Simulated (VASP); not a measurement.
# SiW12 in VASP: notebook

The runs below take SiW12 through single point, with PBE+D3(BJ).

Program: VASP 6.6.1. These are calculated values, not measurements. Logs are shortened: lines on timing, memory, paths and dates and some standing lists are left out, and cuts for length are marked.

### Step 1. The cell of the first run

The cell holds a slab with vacuum, 13 atoms: a = 5.664 Å, b = 5.664 Å, c = 21.150 Å, α = 90.00°, β = 90.00°, γ = 90.00°.

### Step 2. Single point, PBE+D3(BJ)

INCAR reads:

```
SYSTEM = SiW12
  PREC = Accurate
  ENCUT = 520
  EDIFF = 1E-6
  ISMEAR = 0
  SIGMA = 0.1
  LREAL = .FALSE.
  LASPH = .TRUE.
  NELM = 60
  ALGO = Normal
  ISIF = 2
  LWAVE = .FALSE.
  LCHARG = .TRUE.
  LDIPOL = .TRUE.
  IDIPOL = 3
  DIPOL = 0.5 0.5 0.300
  GGA = PE
  IVDW = 12
  LELF = .TRUE.
  LVHAR = .TRUE.
  LVACPOTAV = .TRUE.
  NBANDS = 98
```

KPOINTS reads:

```
Automatic mesh
0
G
  5 5 1
  0 0 0
```

POSCAR reads:

```
SiW12
1.0
    5.6644156868      0.0000000000      0.0000000000
    0.0000000000      5.6644156868      0.0000000000
    0.0000000000      0.0000000000     21.1500668291
W Si
12 1
Direct
    0.2500000000      0.2500000000      0.1891246979
    0.2500000000      0.7500000000      0.1891246979
    0.7500000000      0.2500000000      0.1891246979
    0.7500000000      0.7500000000      0.1891246979
    0.0000000000      0.0000000000      0.2848852803
    0.0000000000      0.5000000000      0.2848852803
    0.5000000000      0.0000000000      0.2848852803
    0.5000000000      0.5000000000      0.2848852803
    0.2500000000      0.2500000000      0.3806166143
    0.2500000000      0.7500000000      0.3806166143
    0.7500000000      0.2500000000      0.3806166143
    0.7500000000      0.7500000000      0.3806166143
    0.2500000000      0.2500000000      0.4846351982
```

Potentials or basis: VASP PAW PBE potentials, release 64 (W_sv, Si).

The run is started by

```
$ cat potpaw_PBE.64/W_sv/POTCAR potpaw_PBE.64/Si/POTCAR > POTCAR
$ mpirun -np 1 vasp_std > vasp.out
```

OUTCAR:

```text
SYSTEM = SiW12
   PREC = Accurate
   ENCUT = 520
   EDIFF = 1E-6
   ISMEAR = 0
   LREAL = .FALSE.
   LASPH = .TRUE.
   NELM = 60
   ISIF = 2
   GGA = PE
   IVDW = 12
 IVDW          = 12

 ion  position               nearest neighbor table
   1  0.250  0.250  0.189-   2 2.83   3 2.83   2 2.83   3 2.83   7 2.85   8 2.85   5 2.85   6 2.85

   2  0.250  0.750  0.189-   1 2.83   4 2.83   1 2.83   4 2.83   7 2.85   8 2.85   5 2.85   6 2.85

   3  0.750  0.250  0.189-   1 2.83   4 2.83   4 2.83   1 2.83   7 2.85   8 2.85   5 2.85   6 2.85
[... 15 lines left out ...]
  11  0.750  0.250  0.381-   9 2.83  12 2.83  12 2.83   9 2.83   5 2.85   6 2.85   7 2.85   8 2.85

  12  0.750  0.750  0.381-  10 2.83  11 2.83  11 2.83  10 2.83   5 2.85   6 2.85   7 2.85   8 2.85

  13  0.250  0.250  0.485-   9 2.20

  LATTYP: Found a simple tetragonal cell.
 ALAT       =     5.6644156868
 C/A-ratio  =     3.7338479375

  Lattice vectors:

 A1 = (   5.6644156868,   0.0000000000,   0.0000000000)
 A2 = (   0.0000000000,   5.6644156868,   0.0000000000)
 A3 = (   0.0000000000,   0.0000000000,  21.1500668291)

Analysis of symmetry for initial positions (statically):
=====================================================================
 Subroutine PRICEL returns:
 Original cell was already a primitive cell.

 Routine SETGRP: Setting up the symmetry group for a
 simple tetragonal supercell.

 Subroutine GETGRP returns: Found  8 space group operations
 (whereof  2 operations were pure point group operations)
 out of a pool of 16 trial point group operations.

The static configuration has the point symmetry C_1h.
 The point group associated with its full space group is C_4v.

Analysis of symmetry for dynamics (positions and initial velocities):
=====================================================================
 Subroutine PRICEL returns:
 Original cell was already a primitive cell.

 Routine SETGRP: Setting up the symmetry group for a
 simple tetragonal supercell.

 Subroutine GETGRP returns: Found  8 space group operations
 (whereof  2 operations were pure point group operations)
 out of a pool of 16 trial point group operations.

The dynamic configuration has the point symmetry C_1h.
 The point group associated with its full space group is C_4v.

 Subroutine INISYM returns: Found  8 space group operations
 (whereof  2 operations are pure point group operations),
 and found     1 'primitive' translations

----------------------------------------------------------------------------------------

                                     Primitive cell

  volume of cell :     678.6127

  direct lattice vectors                    reciprocal lattice vectors
     5.664415687  0.000000000  0.000000000     0.176540716  0.000000000  0.000000000
     0.000000000  5.664415687  0.000000000     0.000000000  0.176540716  0.000000000
     0.000000000  0.000000000 21.150066829     0.000000000  0.000000000  0.047281174

  length of vectors
     5.664415687  5.664415687 21.150066829     0.176540716  0.176540716  0.047281174

  position of ions in fractional coordinates (direct lattice)
     0.250000000  0.250000000  0.189124698
     0.250000000  0.750000000  0.189124698
     0.750000000  0.250000000  0.189124698
     0.750000000  0.750000000  0.189124698
     0.000000000  0.000000000  0.284885280
     0.000000000  0.500000000  0.284885280
     0.500000000  0.000000000  0.284885280
     0.500000000  0.500000000  0.284885280
     0.250000000  0.250000000  0.380616614
     0.250000000  0.750000000  0.380616614
     0.750000000  0.250000000  0.380616614
     0.750000000  0.750000000  0.380616614
     0.250000000  0.250000000  0.484635198

  ion indices of the primitive-cell ions
   primitive index   ion index
                 1           1
                 2           2
                 3           3
                 4           4
                 5           5
                 6           6
                 7           7
                 8           8
                 9           9
                10          10
                11          11
                12          12
                13          13

----------------------------------------------------------------------------------------

 KPOINTS: Automatic mesh

Automatic generation of k-mesh.
 Grid dimensions read from file:
 generate k-points for:    5    5    1

 Generating k-lattice:

  Cartesian coordinates                     Fractional coordinates (reciprocal lattice)
     0.035308143  0.000000000  0.000000000     0.200000000  0.000000000  0.000000000
     0.000000000  0.035308143  0.000000000     0.000000000  0.200000000  0.000000000
     0.000000000  0.000000000  0.047281174     0.000000000  0.000000000  1.000000000

  Length of vectors
     0.035308143  0.035308143  0.047281174

  Shift w.r.t. Gamma in fractional coordinates (k-lattice)
     0.000000000  0.000000000  0.000000000

 Subroutine IBZKPT returns following result:
 ===========================================

 Found      6 irreducible k-points:

 Following reciprocal coordinates:
            Coordinates               Weight
  0.000000  0.000000  0.000000      1.000000
  0.200000  0.000000  0.000000      4.000000
  0.400000  0.000000  0.000000      4.000000
  0.200000  0.200000  0.000000      4.000000
  0.400000  0.200000  0.000000      8.000000
  0.400000  0.400000  0.000000      4.000000
   k-points           NKPTS =      6   k-points in BZ     NKDIM =      6   number of bands    NBANDS=     98
   number of dos      NEDOS =    301   number of ions     NIONS =     13
   total plane-waves  NPLWV = 282240
   dimension x,y,z NGX =    42 NGY =   42 NGZ =  160
   dimension x,y,z NGXF=    84 NGYF=   84 NGZF=  320
   ions per type =              12   1
   NGX,Y,Z   is equivalent  to a cutoff of  12.33, 12.33, 12.58 a.u.
   NGXF,Y,Z  is equivalent  to a cutoff of  24.65, 24.65, 25.15 a.u.
 SYSTEM =  SiW12
   PREC   = accura    normal or accurate (medium, high low for compatibility)
   ISTART =      0    job   : 0-new  1-cont  2-samecut
   ICHARG =      2    charge: 1-file 2-atom 10-const
   ISPIN  =      1    spin polarized calculation?
   LNONCOLLINEAR =      F non collinear calculations
   LSORBIT =      F    spin-orbit coupling
   LASPH  =      T    aspherical Exc in radial PAW
   ENCUT  =  520.0 eV  38.22 Ry    6.18 a.u.  10.53 10.53 39.33*2*pi/ulx,y,z
   NELM   =     60;   NELMIN=  2; NELMDL= -5     # of ELM steps
   EDIFF  = 0.1E-05   stopping-criterion for ELM
   LREAL  =      F    real-space projection
[... 7 lines left out ...]
   TEBEG  =    0.0;   TEEND  =   0.0 temperature during run
   PSTRESS=    0.0 pullay stress
   NELECT =     172.0000    total number of electrons
   NUPDOWN=      -1.0000    fix difference up-down
   EMIN   =  10.00;   EMAX   =-10.00  energy-range for DOS
   EFERMI =   0.00;   METHOD = LEGACY
   ISMEAR =     0;   SIGMA  =   0.10  broadening in eV -4-tet -1-fermi 0-gaus
   EFERMI_NEDOS =   21; number of points for ismear=-14 and -15
   IALGO  =     38    algorithm
   IMIX   =      4    mixing-type and parameters
     AMIX     =   0.40;   BMIX     =  1.00
     AMIX_MAG =   1.60;   BMIX_MAG =  1.00
  volume/ion in A,a.u.               =      52.20       352.27
  Fermi-wavevector in a.u.,A,eV,Ry     =   1.036041  1.957834 14.604238  1.073381
  Thomas-Fermi vector in A             =   2.170413
   LORBIT       =      0    0 simple, 1 ext, 2 COOP (PROOUT), +10 PAW based schemes
   GGA     = PE    functional components
   LHFCALC =     F    Hartree Fock is set to
   AEXX    =    0.0000 exact exchange contribution
   IVDW    =    12    specifies the selected vdW correction
   LEPSILON=     F    determine dielectric tensor
   LRPA    =     F    only Hartree local field effects (RPA)
 non-spin polarized calculation
 Gauss-broadening in eV      SIGMA  =   0.10
  energy-cutoff  :      520.00
  volume of cell :      678.61
 maximum number of plane-waves:     18347
 NGX is ok and might be reduce to    42

 dipolmoment           0.000000      0.000000     -0.008982 electrons x Angstroem

 number of electron     171.9999987 magnetization

 dipolmoment           0.000000      0.000000      0.043429 electrons x Angstroem

 Free energy of the ion-electron system (eV)
  ---------------------------------------------------
  ext. energy  EPLUGINS =         0.00000000
  ---------------------------------------------------
  free energy    TOTEN  =      -141.25668207 eV

  energy without entropy =     -141.14572208  energy(sigma->0) =     -141.20120207

 E-fermi :   0.1425     XC(G=0):  -5.3069

 val. band max:        0.1320785351   @ k =   0.2000   0.2000   0.0000
 cond. band min:       0.1561312106   @ k =   0.2000   0.0000   0.0000
 fundamental gap:      0.0240526755
 Fermi energy:         0.1424698385

 k-point     1 :       0.0000    0.0000    0.0000
  band No.  band energies     occupation
      1     -73.7948      2.00000
      2     -73.7703      2.00000
      3     -73.7478      2.00000
      4     -73.7087      2.00000
      5     -73.6935      2.00000
      6     -73.6862      2.00000
[... 595 lines left out ...]
     97       1.0992      0.00000
     98       1.4856      0.00000

------------------------ aborting loop because EDIFF is reached ----------------------------------------

 Edisp (eV)   -5.25441

 E8    (eV) :    -2.7826

  FORCE on cell =-STRESS in cart. coord.  units (eV):
  Direction    XX          YY          ZZ          XY          YZ          ZX
  --------------------------------------------------------------------------------------
  -------------------------------------------------------------------------------------
  Total     -34.18705   -34.18705     6.07739     0.00000     0.00000     0.00000
  in kB     -80.71425   -80.71425    14.34848     0.00000     0.00000     0.00000
  external pressure =      -49.03 kB  Pullay stress =        0.00 kB

 VOLUME and BASIS-vectors are now :
 -----------------------------------------------------------------------------
  energy-cutoff  :      520.00
  volume of cell :      678.61
      direct lattice vectors                 reciprocal lattice vectors
     5.664415687  0.000000000  0.000000000     0.176540716  0.000000000  0.000000000
     0.000000000  5.664415687  0.000000000     0.000000000  0.176540716  0.000000000
     0.000000000  0.000000000 21.150066829     0.000000000  0.000000000  0.047281174

 POSITION                                       TOTAL-FORCE (eV/Angst)
 -----------------------------------------------------------------------------------
      1.41610      1.41610      4.00000         0.000000     -0.000000      0.278385
      1.41610      4.24831      4.00000         0.000000      0.000000      0.031565
      4.24831      1.41610      4.00000         0.000000     -0.000000      0.031565
      4.24831      4.24831      4.00000         0.000000      0.000000     -0.011697
      0.00000      0.00000      6.02534        -0.258580     -0.258580     -0.235688
      0.00000      2.83221      6.02534        -0.258580      0.258580     -0.235688
      2.83221      0.00000      6.02534         0.258580     -0.258580     -0.235688
      2.83221      2.83221      6.02534         0.258580      0.258580     -0.235688
      1.41610      1.41610      8.05007         0.000000      0.000000     -2.599068
      1.41610      4.24831      8.05007         0.000000     -0.000000      0.319450
      4.24831      1.41610      8.05007         0.000000     -0.000000      0.319450
      4.24831      4.24831      8.05007         0.000000      0.000000     -0.018577
      1.41610      1.41610     10.25007         0.000000     -0.000000      2.591675
 -----------------------------------------------------------------------------------
    total drift:                                0.000000      0.000000     -0.000127

  FREE ENERGIE OF THE ION-ELECTRON SYSTEM (eV)
  ---------------------------------------------------
  free  energy   TOTEN  =      -146.5110879931 eV

  energy  without entropy=     -146.4001279955  energy(sigma->0) =     -146.45560799

 vacuum level on the upper side and lower side of the slab         5.060         4.815
```

Wall time 36 min (1 thread of Intel Xeon 8259CL, shared host); peak memory 0.74 GiB.

What came out:

| Property | Result |
| --- | --- |
| Free energy | -146.5111 eV |
| Largest force | 2.599 eV/Å |
| Band gap on the k mesh | zero (bands 86 and 87 overlap by 0.31 eV) |
| Dispersion energy per atom | -0.404 eV |

Forces in eV/Å, atoms in the order of the input:
```
W    0.000  0.000  0.278
W    0.000  0.000  0.032
W    0.000  0.000  0.032
W    0.000  0.000 -0.012
W   -0.259 -0.259 -0.236
W   -0.259  0.259 -0.236
W    0.259 -0.259 -0.236
W    0.259  0.259 -0.236
W    0.000  0.000 -2.599
W    0.000  0.000  0.319
W    0.000  0.000  0.319
W    0.000  0.000 -0.019
Si   0.000  0.000  2.592
```

Caveat: spin-orbit coupling is left out, which moves the levels of the heavy elements.

(Continued in part 2 of 2.)

The gap in the log of VASP goes by the Fermi energy; the results here count the filled bands.